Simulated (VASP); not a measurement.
# Cu in VASP: single point with PBEsol

Aim: the single point of Cu with PBEsol.

Everything below comes from runs of VASP 6.6.1. Logs are shortened: lines on timing, memory, paths and dates and some standing lists are left out, and cuts for length are marked.

### 1 The cell of the first run

The cell holds a slab with vacuum, 12 atoms: a = 2.521 Å, b = 4.117 Å, c = 27.370 Å, α = 90.00°, β = 90.00°, γ = 90.00°.

### 2 Single point, PBEsol

Input file INCAR:

```
SYSTEM = Cu
PREC = Accurate
ENCUT = 520
EDIFF = 1E-6
ISMEAR = 0
SIGMA = 0.1
LREAL = .FALSE.
LASPH = .TRUE.
NELM = 60
ALGO = Normal
ISIF = 2
LWAVE = .FALSE.
LCHARG = .TRUE.
LDIPOL = .TRUE.
IDIPOL = 3
DIPOL = 0.5 0.5 0.500
GGA = PS
LELF = .TRUE.
LVHAR = .TRUE.
LVACPOTAV = .TRUE.
NBANDS = 78
```

Input file KPOINTS:

```
Automatic mesh
0
G
  14 9 1
  0 0 0
```

Input file POSCAR:

```
Cu
1.0
    2.5205910259      0.0000000000      0.0000000000
    0.0000000000      4.1165232698      0.0000000000
    0.0000000000      0.0000000000     27.3697432123
Cu
12
Direct
    0.0000000000      0.2500000000      0.2790729947
    0.0000000000      0.7500000000      0.3262111084
    0.5000000000      0.2500000000      0.3548352372
    0.5000000000      0.7500000000      0.4066484250
    0.0000000000      0.2500000000      0.4341421624
    0.0000000000      0.7500000000      0.4863904250
    0.5000000000      0.2500000000      0.5136095087
    0.5000000000      0.7500000000      0.5658578837
    0.0000000000      0.2500000000      0.5933514846
    0.0000000000      0.7500000000      0.6451648781
    0.5000000000      0.2500000000      0.6737887303
    0.5000000000      0.7500000000      0.7209271619
```

Potentials or basis: VASP PAW PBE potentials, release 64 (Cu).

Started as:

```console
$ cat potpaw_PBE.64/Cu/POTCAR > POTCAR
$ mpirun -np 1 vasp_std > vasp.out
```

OUTCAR:

```text
SYSTEM = Cu
   PREC = Accurate
   ENCUT = 520
   EDIFF = 1E-6
   ISMEAR = 0
   LREAL = .FALSE.
   LASPH = .TRUE.
   NELM = 60
   ISIF = 2
   GGA = PS

 ion  position               nearest neighbor table
   1  0.000  0.250  0.279-   3 2.43   3 2.43   2 2.43   2 2.43
   2  0.000  0.750  0.326-   1 2.43   1 2.43   4 2.54   4 2.54   3 2.54   3 2.54   3 2.54   3 2.54

   3  0.500  0.250  0.355-   1 2.43   1 2.43   4 2.50   4 2.50   5 2.51   5 2.51   2 2.54   2 2.54
                             2 2.54   2 2.54
   4  0.500  0.750  0.407-   3 2.50   3 2.50   6 2.52   6 2.52   5 2.53   5 2.53   5 2.53   5 2.53
                             2 2.54   2 2.54
   5  0.000  0.250  0.434-   6 2.51   6 2.51   3 2.51   3 2.51   7 2.51   7 2.51   4 2.53   4 2.53
                             4 2.53   4 2.53
   6  0.000  0.750  0.486-   5 2.51   5 2.51   8 2.51   8 2.51   4 2.52   4 2.52   7 2.53   7 2.53
                             7 2.53   7 2.53
   7  0.500  0.250  0.514-   8 2.51   8 2.51   5 2.51   5 2.51   9 2.52   9 2.52   6 2.53   6 2.53
                             6 2.53   6 2.53
   8  0.500  0.750  0.566-   7 2.51   7 2.51  10 2.51  10 2.51   6 2.51   6 2.51   9 2.53   9 2.53
                             9 2.53   9 2.53
   9  0.000  0.250  0.593-  10 2.50  10 2.50   7 2.52   7 2.52   8 2.53   8 2.53   8 2.53   8 2.53
                            11 2.54  11 2.54
  10  0.000  0.750  0.645-  12 2.43  12 2.43   9 2.50   9 2.50   8 2.51   8 2.51  11 2.54  11 2.54
                            11 2.54  11 2.54
  11  0.500  0.250  0.674-  12 2.43  12 2.43   9 2.54   9 2.54  10 2.54  10 2.54  10 2.54  10 2.54

  12  0.500  0.750  0.721-  10 2.43  10 2.43  11 2.43  11 2.43

  LATTYP: Found a simple orthorhombic cell.
 ALAT       =     2.5205910259
 B/A-ratio  =     1.6331579489
 C/A-ratio  =    10.8584625316

  Lattice vectors:

 A1 = (   2.5205910259,   0.0000000000,   0.0000000000)
 A2 = (   0.0000000000,   4.1165232698,   0.0000000000)
 A3 = (   0.0000000000,   0.0000000000,  27.3697432123)

Analysis of symmetry for initial positions (statically):
=====================================================================
 Subroutine PRICEL returns:
 Original cell was already a primitive cell.

 Routine SETGRP: Setting up the symmetry group for a
 simple orthorhombic supercell.

 Subroutine GETGRP returns: Found  8 space group operations
 (whereof  2 operations were pure point group operations)
 out of a pool of  8 trial point group operations.

The static configuration has the point symmetry C_1h.
 The point group associated with its full space group is D_2h.

Analysis of symmetry for dynamics (positions and initial velocities):
=====================================================================
 Subroutine PRICEL returns:
 Original cell was already a primitive cell.

 Routine SETGRP: Setting up the symmetry group for a
 simple orthorhombic supercell.

 Subroutine GETGRP returns: Found  8 space group operations
 (whereof  2 operations were pure point group operations)
 out of a pool of  8 trial point group operations.

The dynamic configuration has the point symmetry C_1h.
 The point group associated with its full space group is D_2h.

 Subroutine INISYM returns: Found  8 space group operations
 (whereof  2 operations are pure point group operations),
 and found     1 'primitive' translations

----------------------------------------------------------------------------------------

                                     Primitive cell

  volume of cell :     283.9904

  direct lattice vectors                    reciprocal lattice vectors
     2.520591026  0.000000000  0.000000000     0.396732350  0.000000000  0.000000000
     0.000000000  4.116523270  0.000000000     0.000000000  0.242923442  0.000000000
     0.000000000  0.000000000 27.369743212     0.000000000  0.000000000  0.036536696

  length of vectors
     2.520591026  4.116523270 27.369743212     0.396732350  0.242923442  0.036536696

  position of ions in fractional coordinates (direct lattice)
     0.000000000  0.250000000  0.279072995
     0.000000000  0.750000000  0.326211108
     0.500000000  0.250000000  0.354835237
     0.500000000  0.750000000  0.406648425
     0.000000000  0.250000000  0.434142162
     0.000000000  0.750000000  0.486390425
     0.500000000  0.250000000  0.513609509
     0.500000000  0.750000000  0.565857884
     0.000000000  0.250000000  0.593351485
     0.000000000  0.750000000  0.645164878
     0.500000000  0.250000000  0.673788730
     0.500000000  0.750000000  0.720927162

  ion indices of the primitive-cell ions
   primitive index   ion index
                 1           1
                 2           2
                 3           3
                 4           4
                 5           5
                 6           6
                 7           7
                 8           8
                 9           9
                10          10
                11          11
                12          12

----------------------------------------------------------------------------------------

 KPOINTS: Automatic mesh

Automatic generation of k-mesh.
 Grid dimensions read from file:
 generate k-points for:   14    9    1

 Generating k-lattice:

  Cartesian coordinates                     Fractional coordinates (reciprocal lattice)
     0.028338025  0.000000000  0.000000000     0.071428571  0.000000000  0.000000000
     0.000000000  0.026991494  0.000000000     0.000000000  0.111111111  0.000000000
     0.000000000  0.000000000  0.036536696     0.000000000  0.000000000  1.000000000

  Length of vectors
     0.028338025  0.026991494  0.036536696

  Shift w.r.t. Gamma in fractional coordinates (k-lattice)
     0.000000000  0.000000000  0.000000000

 Subroutine IBZKPT returns following result:
 ===========================================

 Found     40 irreducible k-points:

 Following reciprocal coordinates:
            Coordinates               Weight
  0.000000  0.000000  0.000000      1.000000
  0.071429  0.000000  0.000000      2.000000
  0.142857  0.000000  0.000000      2.000000
  0.214286  0.000000  0.000000      2.000000
  0.285714  0.000000  0.000000      2.000000
  0.357143  0.000000  0.000000      2.000000
[... 16 lines left out ...]
  0.428571  0.222222  0.000000      4.000000
  0.500000  0.222222  0.000000      2.000000
 [... further k-points ...]
   k-points           NKPTS =     40   k-points in BZ     NKDIM =     40   number of bands    NBANDS=     78
   number of dos      NEDOS =    301   number of ions     NIONS =     12
   total plane-waves  NPLWV = 134400
   dimension x,y,z NGX =    20 NGY =   32 NGZ =  210
   dimension x,y,z NGXF=    40 NGYF=   64 NGZF=  420
   ions per type =              12
   NGX,Y,Z   is equivalent  to a cutoff of  13.19, 12.92, 12.76 a.u.
   NGXF,Y,Z  is equivalent  to a cutoff of  26.38, 25.85, 25.51 a.u.
 SYSTEM =  Cu
   PREC   = accura    normal or accurate (medium, high low for compatibility)
   ISTART =      0    job   : 0-new  1-cont  2-samecut
   ICHARG =      2    charge: 1-file 2-atom 10-const
   ISPIN  =      1    spin polarized calculation?
   LNONCOLLINEAR =      F non collinear calculations
   LSORBIT =      F    spin-orbit coupling
   LASPH  =      T    aspherical Exc in radial PAW
   ENCUT  =  520.0 eV  38.22 Ry    6.18 a.u.   4.69  7.65 50.89*2*pi/ulx,y,z
   NELM   =     60;   NELMIN=  2; NELMDL= -5     # of ELM steps
   EDIFF  = 0.1E-05   stopping-criterion for ELM
   LREAL  =      F    real-space projection
   EDIFFG = 0.1E-04   stopping-criterion for IOM
   NSW    =      0    number of steps for IOM
   IBRION =     -1    ionic relax: 0-MD 1-quasi-New 2-CG
   NFREE  =      0    steps in history (QN), initial steepest desc. (CG)
   ISIF   =      2    stress and relaxation
   ISYM   =      2    0-nonsym 1-usesym 2-fastsym
   POTIM  = 0.5000    time-step for ionic-motion
   TEBEG  =    0.0;   TEEND  =   0.0 temperature during run
   PSTRESS=    0.0 pullay stress
   NELECT =     132.0000    total number of electrons
   NUPDOWN=      -1.0000    fix difference up-down
   EMIN   =  10.00;   EMAX   =-10.00  energy-range for DOS
   EFERMI =   0.00;   METHOD = LEGACY
   ISMEAR =     0;   SIGMA  =   0.10  broadening in eV -4-tet -1-fermi 0-gaus
   EFERMI_NEDOS =   21; number of points for ismear=-14 and -15
   IALGO  =     38    algorithm
   IMIX   =      4    mixing-type and parameters
     AMIX     =   0.40;   BMIX     =  1.00
     AMIX_MAG =   1.60;   BMIX_MAG =  1.00
  volume/ion in A,a.u.               =      23.67       159.71
  Fermi-wavevector in a.u.,A,eV,Ry     =   1.268133  2.396424 21.880374  1.608162
  Thomas-Fermi vector in A             =   2.401244
   LORBIT       =      0    0 simple, 1 ext, 2 COOP (PROOUT), +10 PAW based schemes
   GGA     = PS    functional components
   LHFCALC =     F    Hartree Fock is set to
   AEXX    =    0.0000 exact exchange contribution
   IVDW    =     0    specifies the selected vdW correction
   LEPSILON=     F    determine dielectric tensor
   LRPA    =     F    only Hartree local field effects (RPA)
 non-spin polarized calculation
 Gauss-broadening in eV      SIGMA  =   0.10
  energy-cutoff  :      520.00
  volume of cell :      283.99
 maximum number of plane-waves:      7702
 NGX is ok and might be reduce to    20

 dipolmoment           0.000000      0.000000     -0.000000 electrons x Angstroem

 number of electron     131.9999889 magnetization

 dipolmoment           0.000000      0.000000      0.000103 electrons x Angstroem

 Free energy of the ion-electron system (eV)
  ---------------------------------------------------
  ext. energy  EPLUGINS =         0.00000000
  ---------------------------------------------------
  free energy    TOTEN  =       -48.84393803 eV

  energy without entropy =      -48.82808805  energy(sigma->0) =      -48.83601304

 E-fermi :   1.6321     XC(G=0):  -7.0453

 val. band max:        1.6301126948   @ k =   0.5000   0.0000   0.0000
 cond. band min:       1.6332742602   @ k =   0.1429   0.3333   0.0000
 fundamental gap:      0.0031615653
 Fermi energy:         1.6321379068

 k-point     1 :       0.0000    0.0000    0.0000
  band No.  band energies     occupation
      1      -7.8940      2.00000
      2      -7.2825      2.00000
      3      -6.3174      2.00000
      4      -5.1332      2.00000
      5      -3.9994      2.00000
      6      -3.6030      2.00000
[... 70 lines left out ...]
     77       5.9502      0.00000
     78       6.3652      0.00000

 k-point     2 :       0.0714    0.0000    0.0000
  band No.  band energies     occupation
      1      -7.7672      2.00000
      2      -7.1588      2.00000
      3      -6.1990      2.00000
      4      -5.0235      2.00000
      5      -3.9051      2.00000
      6      -3.5322      2.00000
[... 70 lines left out ...]
     77       6.0592      0.00000
     78       6.4439      0.00000
[... 1699 lines left out ...]
     77       8.1123      0.00000
     78       8.1503      0.00000

 k-point    24 :       0.5000    0.2222    0.0000
  band No.  band energies     occupation
      1      -3.5476      2.00000
      2      -3.5475      2.00000
      3      -3.3772      2.00000
      4      -3.3769      2.00000
      5      -3.0737      2.00000
      6      -3.0736      2.00000
[... 70 lines left out ...]
     77       7.7529      0.00000
     78       7.7529      0.00000

 [... further k-points ...]

------------------------ aborting loop because EDIFF is reached ----------------------------------------

  FORCE on cell =-STRESS in cart. coord.  units (eV):
  Direction    XX          YY          ZZ          XY          YZ          ZX
  --------------------------------------------------------------------------------------
  -------------------------------------------------------------------------------------
  Total       -1.8234842     -0.4839695      0.4880723      0.0000000      0.0000000      0.0000000
  in kB      -10.2874779     -2.7303911      2.7535378      0.0000000      0.0000000      0.0000000
  external PRESSURE =      -3.4214437 kB  Pullay stress =       0.0000000 kB

 VOLUME and BASIS-vectors are now :
 -----------------------------------------------------------------------------
  energy-cutoff  :      520.00
  volume of cell :      283.99
      direct lattice vectors                 reciprocal lattice vectors
     2.520591026  0.000000000  0.000000000     0.396732350  0.000000000  0.000000000
     0.000000000  4.116523270  0.000000000     0.000000000  0.242923442  0.000000000
     0.000000000  0.000000000 27.369743212     0.000000000  0.000000000  0.036536696

 POSITION                                       TOTAL-FORCE (eV/Angst)
 -----------------------------------------------------------------------------------
      0.00000      1.02913      7.63816        -0.000000     -0.000000     -0.039977
      0.00000      3.08739      8.92831        -0.000000     -0.000000     -0.012106
      1.26030      1.02913      9.71175         0.000000     -0.000000      0.001398
      1.26030      3.08739     11.12986         0.000000      0.000000      0.000887
      0.00000      1.02913     11.88236        -0.000000     -0.000000     -0.001037
      0.00000      3.08739     13.31238        -0.000000     -0.000000      0.000612
      1.26030      1.02913     14.05736        -0.000000     -0.000000     -0.000612
      1.26030      3.08739     15.48738        -0.000000      0.000000      0.001037
      0.00000      1.02913     16.23988         0.000000     -0.000000     -0.000887
      0.00000      3.08739     17.65800         0.000000     -0.000000     -0.001398
      1.26030      1.02913     18.44142        -0.000000     -0.000000      0.012106
      1.26030      3.08739     19.73159        -0.000000      0.000000      0.039977
 -----------------------------------------------------------------------------------
    total drift:                               -0.000000      0.000000      0.021267

  FREE ENERGIE OF THE ION-ELECTRON SYSTEM (eV)
  ---------------------------------------------------
  free  energy   TOTEN  =       -48.8439380309 eV

  energy  without entropy=      -48.8280880543  energy(sigma->0) =      -48.83601304

 vacuum level on the upper side and lower side of the slab         5.837         5.836
```

It took 46 min on 1 thread of AMD EPYC (Zen 3), shared host; peak memory 0.71 GiB.

What came out:

- Free energy: -48.8439 eV
- Largest force: 0.040 eV/Å
- Band gap on the k mesh: zero (bands 66 and 67 overlap by 3.12 eV)

Forces on the atoms (eV/Å):
```
Cu   0.000  0.000 -0.040
Cu   0.000  0.000 -0.012
Cu   0.000  0.000  0.001
Cu   0.000  0.000  0.001
Cu   0.000  0.000 -0.001
Cu   0.000  0.000  0.001
Cu   0.000  0.000 -0.001
Cu   0.000  0.000  0.001
Cu   0.000  0.000 -0.001
Cu   0.000  0.000 -0.001
Cu   0.000  0.000  0.012
Cu   0.000  0.000  0.040
```

Caveat: the PAW data sets were made with another functional, which shifts forces and pressure a little.
